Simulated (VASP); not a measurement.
# Fe2CuN2 (I4/mmm) in VASP: single point with PBE

Aim: the single point of Fe2CuN2 with PBE.

Program: VASP 6.6.1. These are calculated values, not measurements. Logs are shortened: lines on timing, memory, paths and dates and some standing lists are left out, and cuts for length are marked.

### Step 1. The cell of the first run

Symmetry: I4/mmm, No. 139, tetragonal system. The conventional cell has a = 3.442 Å, b = 3.442 Å, c = 10.532 Å, α = 90.00°, β = 90.00°, γ = 90.00°. Fe (site symmetry -4m2) has 4 N at 1.90 Å and 4 Fe at 2.43 Å within 2.5 Å. Within 2.4 Å of Cu (site symmetry 4/mmm) lie 2 N at 1.84 Å. Within 2.4 Å of N (site symmetry 4mm) lie 1 Cu at 1.84 Å and 4 Fe at 1.90 Å.

### Step 2. Single point, PBE

File INCAR:

```
ALGO = Normal
EDIFF = 1E-6
ENCUT = 520
GGA = PE
ISIF = 2
ISMEAR = 0
LASPH = True
LCHARG = False
LREAL = False
LWAVE = False
NBANDS = 26
NELM = 60
PREC = Accurate
SIGMA = 0.1
```

File KPOINTS:

```
k-points
0
Gamma
  14 14 14
```

File POSCAR:

```
Fe2CuN2
1.0
   -1.7207843061      1.7207843061      5.2659395480
    1.7207843061     -1.7207843061      5.2659395480
    1.7207843061      1.7207843061     -5.2659395480
Fe Cu N
2 1 2
Direct
    0.7500000000      0.2500000000      0.5000000000
    0.2500000000      0.7500000000      0.5000000000
    0.0000000000      0.0000000000      0.0000000000
    0.8256580000      0.8256580000      0.0000000000
    0.1743420000      0.1743420000      0.0000000000
```

Potentials or basis: VASP PAW PBE potentials, release 64 (Fe, Cu, N).

On the command line:

```sh
$ cat potpaw_PBE.64/Fe/POTCAR potpaw_PBE.64/Cu/POTCAR potpaw_PBE.64/N/POTCAR > POTCAR
$ mpirun -np 1 vasp_std > vasp.out
```

OUTCAR:

```text
EDIFF = 1E-6
   ENCUT = 520
   GGA = PE
   ISIF = 2
   ISMEAR = 0
   LASPH = True
   LREAL = False
   NELM = 60
   PREC = Accurate

 ion  position               nearest neighbor table
   1  0.750  0.250  0.500-   4 1.90   5 1.90   4 1.90   5 1.90   2 2.43   2 2.43   2 2.43   2 2.43

   2  0.250  0.750  0.500-   4 1.90   5 1.90   4 1.90   5 1.90   1 2.43   1 2.43   1 2.43   1 2.43

   3  0.000  0.000  0.000-   4 1.84   5 1.84
   4  0.826  0.826  0.000-   3 1.84   2 1.90   1 1.90   1 1.90   2 1.90
   5  0.174  0.174  0.000-   3 1.84   2 1.90   1 1.90   1 1.90   2 1.90

  LATTYP: Found a body centered tetragonal cell.
 ALAT       =     3.4415686122
 C/A-ratio  =     3.0601973352

  Lattice vectors:

 A1 = (  -1.7207843061,   1.7207843061,   5.2659395480)
 A2 = (   1.7207843061,  -1.7207843061,   5.2659395480)
 A3 = (   1.7207843061,   1.7207843061,  -5.2659395480)

Analysis of symmetry for initial positions (statically):
=====================================================================
 Subroutine PRICEL returns:
 Original cell was already a primitive cell.

 Routine SETGRP: Setting up the symmetry group for a
 body centered tetragonal supercell.

 Subroutine GETGRP returns: Found 16 space group operations
 (whereof 16 operations were pure point group operations)
 out of a pool of 16 trial point group operations.

The static configuration has the point symmetry D_4h.

Analysis of symmetry for dynamics (positions and initial velocities):
=====================================================================
 Subroutine PRICEL returns:
 Original cell was already a primitive cell.

 Routine SETGRP: Setting up the symmetry group for a
 body centered tetragonal supercell.

 Subroutine GETGRP returns: Found 16 space group operations
 (whereof 16 operations were pure point group operations)
 out of a pool of 16 trial point group operations.

The dynamic configuration has the point symmetry D_4h.

 Subroutine INISYM returns: Found 16 space group operations
 (whereof 16 operations are pure point group operations),
 and found     1 'primitive' translations

----------------------------------------------------------------------------------------

                                     Primitive cell

  volume of cell :      62.3719

  direct lattice vectors                    reciprocal lattice vectors
    -1.720784306  1.720784306  5.265939548     0.000000000  0.290565179  0.094949818
     1.720784306 -1.720784306  5.265939548     0.290565179  0.000000000  0.094949818
     1.720784306  1.720784306 -5.265939548     0.290565179  0.290565179  0.000000000

  length of vectors
     5.801061677  5.801061677  5.801061677     0.305685445  0.305685445  0.410921217

  position of ions in fractional coordinates (direct lattice)
     0.750000000  0.250000000  0.500000000
     0.250000000  0.750000000  0.500000000
     0.000000000  0.000000000  0.000000000
     0.825658000  0.825658000  0.000000000
     0.174342000  0.174342000  0.000000000

  ion indices of the primitive-cell ions
   primitive index   ion index
                 1           1
                 2           2
                 3           3
                 4           4
                 5           5

----------------------------------------------------------------------------------------

 KPOINTS: k-points

Automatic generation of k-mesh.
 Grid dimensions read from file:
 generate k-points for:   14   14   14

 Generating k-lattice:

  Cartesian coordinates                     Fractional coordinates (reciprocal lattice)
     0.000000000  0.020754656  0.006782130     0.071428571  0.000000000  0.000000000
     0.020754656  0.000000000  0.006782130     0.000000000  0.071428571  0.000000000
     0.020754656  0.020754656  0.000000000     0.000000000  0.000000000  0.071428571

  Length of vectors
     0.021834675  0.021834675  0.029351515

  Shift w.r.t. Gamma in fractional coordinates (k-lattice)
     0.000000000  0.000000000  0.000000000

 Subroutine IBZKPT returns following result:
 ===========================================

 Found    244 irreducible k-points:

 Following reciprocal coordinates:
            Coordinates               Weight
  0.000000  0.000000  0.000000      1.000000
  0.071429  0.000000 -0.000000      8.000000
  0.142857  0.000000 -0.000000      8.000000
  0.214286  0.000000 -0.000000      8.000000
  0.285714  0.000000 -0.000000      8.000000
  0.357143  0.000000 -0.000000      8.000000
[... 16 lines left out ...]
  0.214286  0.142857 -0.000000     16.000000
  0.285714  0.142857 -0.000000     16.000000
 [... further k-points ...]
   k-points           NKPTS =    244   k-points in BZ     NKDIM =    244   number of bands    NBANDS=     26
   number of dos      NEDOS =    301   number of ions     NIONS =      5
   total plane-waves  NPLWV = 110592
   dimension x,y,z NGX =    48 NGY =   48 NGZ =   48
   dimension x,y,z NGXF=    96 NGYF=   96 NGZF=   96
   ions per type =               2   1   2
   NGX,Y,Z   is equivalent  to a cutoff of  13.76, 13.76, 13.76 a.u.
   NGXF,Y,Z  is equivalent  to a cutoff of  27.51, 27.51, 27.51 a.u.
 SYSTEM =  unknown system
   PREC   = accura    normal or accurate (medium, high low for compatibility)
   ISTART =      0    job   : 0-new  1-cont  2-samecut
   ICHARG =      2    charge: 1-file 2-atom 10-const
   ISPIN  =      1    spin polarized calculation?
   LNONCOLLINEAR =      F non collinear calculations
   LSORBIT =      F    spin-orbit coupling
   LASPH  =      T    aspherical Exc in radial PAW
   ENCUT  =  520.0 eV  38.22 Ry    6.18 a.u.  10.79 10.79 10.79*2*pi/ulx,y,z
   NELM   =     60;   NELMIN=  2; NELMDL= -5     # of ELM steps
   EDIFF  = 0.1E-05   stopping-criterion for ELM
   LREAL  =      F    real-space projection
   EDIFFG = 0.1E-04   stopping-criterion for IOM
   NSW    =      0    number of steps for IOM
   IBRION =     -1    ionic relax: 0-MD 1-quasi-New 2-CG
   NFREE  =      0    steps in history (QN), initial steepest desc. (CG)
   ISIF   =      2    stress and relaxation
   ISYM   =      2    0-nonsym 1-usesym 2-fastsym
   POTIM  = 0.5000    time-step for ionic-motion
   TEBEG  =    0.0;   TEEND  =   0.0 temperature during run
   PSTRESS=    0.0 pullay stress
   NELECT =      37.0000    total number of electrons
   NUPDOWN=      -1.0000    fix difference up-down
   EMIN   =  10.00;   EMAX   =-10.00  energy-range for DOS
   EFERMI =   0.00;   METHOD = LEGACY
   ISMEAR =     0;   SIGMA  =   0.10  broadening in eV -4-tet -1-fermi 0-gaus
   EFERMI_NEDOS =   21; number of points for ismear=-14 and -15
   IALGO  =     38    algorithm
   IMIX   =      4    mixing-type and parameters
     AMIX     =   0.40;   BMIX     =  1.00
     AMIX_MAG =   1.60;   BMIX_MAG =  1.00
  volume/ion in A,a.u.               =      12.47        84.18
  Fermi-wavevector in a.u.,A,eV,Ry     =   1.375559  2.599429 25.744427  1.892162
  Thomas-Fermi vector in A             =   2.500884
   LORBIT       =      0    0 simple, 1 ext, 2 COOP (PROOUT), +10 PAW based schemes
   GGA     = PE    functional components
   LHFCALC =     F    Hartree Fock is set to
   AEXX    =    0.0000 exact exchange contribution
   IVDW    =     0    specifies the selected vdW correction
   LEPSILON=     F    determine dielectric tensor
   LRPA    =     F    only Hartree local field effects (RPA)
 non-spin polarized calculation
 Gauss-broadening in eV      SIGMA  =   0.10
  energy-cutoff  :      520.00
  volume of cell :       62.37
 maximum number of plane-waves:      1712
 NGX is ok and might be reduce to    48
   NGX = 21   NGY = 21   NGZ = 21

 number of electron      37.0000003 magnetization

 Free energy of the ion-electron system (eV)
  ---------------------------------------------------
  ext. energy  EPLUGINS =         0.00000000
  ---------------------------------------------------
  free energy    TOTEN  =       -36.27702800 eV

  energy without entropy =      -36.26212823  energy(sigma->0) =      -36.26957811

 E-fermi :   4.5662     XC(G=0): -10.8378

 val. band max:        4.5612911428   @ k =  -0.1429  -0.4286   0.0714
 cond. band min:       4.5677777365   @ k =   0.3571   0.0000  -0.0000
 fundamental gap:      0.0064865936
 Fermi energy:         4.5662043452

 k-point     1 :       0.0000    0.0000    0.0000
  band No.  band energies     occupation
      1     -12.6668      2.00000
      2     -11.2923      2.00000
      3      -3.1360      2.00000
      4      -2.1144      2.00000
      5      -1.1531      2.00000
      6      -1.1531      2.00000
[... 18 lines left out ...]
     25       9.6990      0.00000
     26      12.5060      0.00000

 k-point     2 :       0.0714    0.0000   -0.0000
  band No.  band energies     occupation
      1     -12.6332      2.00000
      2     -11.2890      2.00000
      3      -3.1199      2.00000
      4      -2.0754      2.00000
      5      -1.1952      2.00000
      6      -1.1728      2.00000
[... 18 lines left out ...]
     25       9.8136      0.00000
     26      12.4453      0.00000

 k-point     3 :       0.1429    0.0000   -0.0000
  band No.  band energies     occupation
      1     -12.5362      2.00000
      2     -11.2819      2.00000
      3      -3.0731      2.00000
      4      -1.9715      2.00000
      5      -1.2869      2.00000
      6      -1.2202      2.00000
[... 18 lines left out ...]
     25      10.0844      0.00000
     26      11.7315      0.00000

 k-point     4 :       0.2143    0.0000   -0.0000
  band No.  band energies     occupation
      1     -12.3855      2.00000
      2     -11.2795      2.00000
      3      -3.0009      2.00000
      4      -1.8527      2.00000
      5      -1.3627      2.00000
      6      -1.2744      2.00000
[... 18 lines left out ...]
     25      10.2967      0.00000
     26      10.9992      0.00000

 k-point     5 :       0.2857    0.0000   -0.0000
  band No.  band energies     occupation
      1     -12.1975      2.00000
      2     -11.2937      2.00000
      3      -2.9143      2.00000
      4      -1.8056      2.00000
      5      -1.5080      2.00000
      6      -1.3197      2.00000
[... 18 lines left out ...]
     25       9.9953      0.00000
     26      10.9884      0.00000

 k-point     6 :       0.3571    0.0000   -0.0000
  band No.  band energies     occupation
      1     -11.9946      2.00000
      2     -11.3365      2.00000
      3      -2.8258      2.00000
      4      -1.8687      2.00000
      5      -1.6667      2.00000
      6      -1.3494      2.00000
[... 427 lines left out ...]
 k-point    21 :      -0.0714    0.0714    0.0000
  band No.  band energies     occupation
      1     -12.6041      2.00000
      2     -11.2797      2.00000
      3      -3.1005      2.00000
      4      -2.0450      2.00000
      5      -1.2667      2.00000
      6      -1.1264      2.00000
[... 18 lines left out ...]
     25       9.9364      0.00000
     26      12.5076      0.00000

 k-point    22 :       0.1429    0.1429   -0.0000
  band No.  band energies     occupation
      1     -12.3952      2.00000
      2     -11.2866      2.00000
      3      -3.0204      2.00000
      4      -1.9284      2.00000
      5      -1.3995      2.00000
      6      -1.3113      2.00000
[... 18 lines left out ...]
     25      10.3895      0.00000
     26      11.6207      0.00000

 k-point    23 :       0.2143    0.1429   -0.0000
  band No.  band energies     occupation
      1     -12.2436      2.00000
      2     -11.2859      2.00000
      3      -2.9513      2.00000
      4      -1.9695      2.00000
      5      -1.4771      2.00000
      6      -1.2971      2.00000
[... 18 lines left out ...]
     25      10.5565      0.00000
     26      11.1949      0.00000

 k-point    24 :       0.2857    0.1429   -0.0000
  band No.  band energies     occupation
      1     -12.0580      2.00000
      2     -11.2971      2.00000
      3      -2.8712      2.00000
      4      -2.0300      2.00000
      5      -1.6782      2.00000
      6      -1.1771      2.00000
[... 18 lines left out ...]
     25      10.3141      0.00000
     26      11.1836      0.00000

 [... further k-points ...]
[... 5 lines left out ...]
  --------------------------------------------------------------------------------------
  -------------------------------------------------------------------------------------
  Total       -0.2002060     -0.2002060      0.1486019      0.0000000      0.0000000      0.0000000
  in kB       -5.1427909     -5.1427909      3.8172114      0.0000000      0.0000000      0.0000000
  external PRESSURE =      -2.1561234 kB  Pullay stress =       0.0000000 kB

 VOLUME and BASIS-vectors are now :
 -----------------------------------------------------------------------------
  energy-cutoff  :      520.00
  volume of cell :       62.37
      direct lattice vectors                 reciprocal lattice vectors
    -1.720784306  1.720784306  5.265939548     0.000000000  0.290565179  0.094949818
     1.720784306 -1.720784306  5.265939548     0.290565179  0.000000000  0.094949818
     1.720784306  1.720784306 -5.265939548     0.290565179  0.290565179  0.000000000

 POSITION                                       TOTAL-FORCE (eV/Angst)
 -----------------------------------------------------------------------------------
      0.00000      1.72078      2.63297        -0.000000     -0.000000     -0.000000
      1.72078      0.00000      2.63297        -0.000000     -0.000000     -0.000000
      0.00000      0.00000      0.00000        -0.000000     -0.000000     -0.000000
      0.00000      0.00000      8.69573         0.000000      0.000000      0.038636
      0.00000      0.00000      1.83615        -0.000000     -0.000000     -0.038636
 -----------------------------------------------------------------------------------
    total drift:                                0.000000     -0.000000     -0.000000

  FREE ENERGIE OF THE ION-ELECTRON SYSTEM (eV)
  ---------------------------------------------------
  free  energy   TOTEN  =       -36.2770279970 eV

  energy  without entropy=      -36.2621282310  energy(sigma->0) =      -36.26957811
```

Run time: 15 min. Hardware: 1 thread of Intel Xeon 6975P-C, shared host; peak memory 0.62 GiB.

Results:

```yaml
Free_energy: -36.2770 eV
Pressure: -0.2 GPa
Largest_force: 0.039 eV/Å
```

Forces in eV/Å, atoms in the order of the input:
```
Fe   0.000  0.000  0.000
Fe   0.000  0.000  0.000
Cu   0.000  0.000  0.000
N    0.000  0.000  0.039
N    0.000  0.000 -0.039
```

Stress tensor (GPa, compression positive):
```
-0.51  0.00  0.00
 0.00 -0.51  0.00
 0.00  0.00  0.38
```

Levels at points of the mesh, in eV from the Fermi level:
| k point | band 17 | band 18 | band 19 | band 20 | band 21 | band 22 |
| --- | --- | --- | --- | --- | --- | --- |
| (0.00, 0.00, 0.00) | 0.25 | 0.35 | 0.35 | 0.70 | 1.73 | 2.17 |
| (0.50, 0.00, 0.00) | -1.47 | -0.51 | -0.27 | 1.59 | 1.78 | 1.99 |
| (0.50, 0.50, 0.00) | -0.95 | -0.28 | -0.28 | -0.20 | 0.68 | 0.76 |
| (0.50, 0.50, 0.50) | 0.20 | 0.26 | 0.26 | 0.70 | 1.13 | 2.42 |

Caveat: the run has no spin polarisation. With open d or f shells a metallic result of PBE can be an artefact of self-interaction; +U or a hybrid may open a gap.
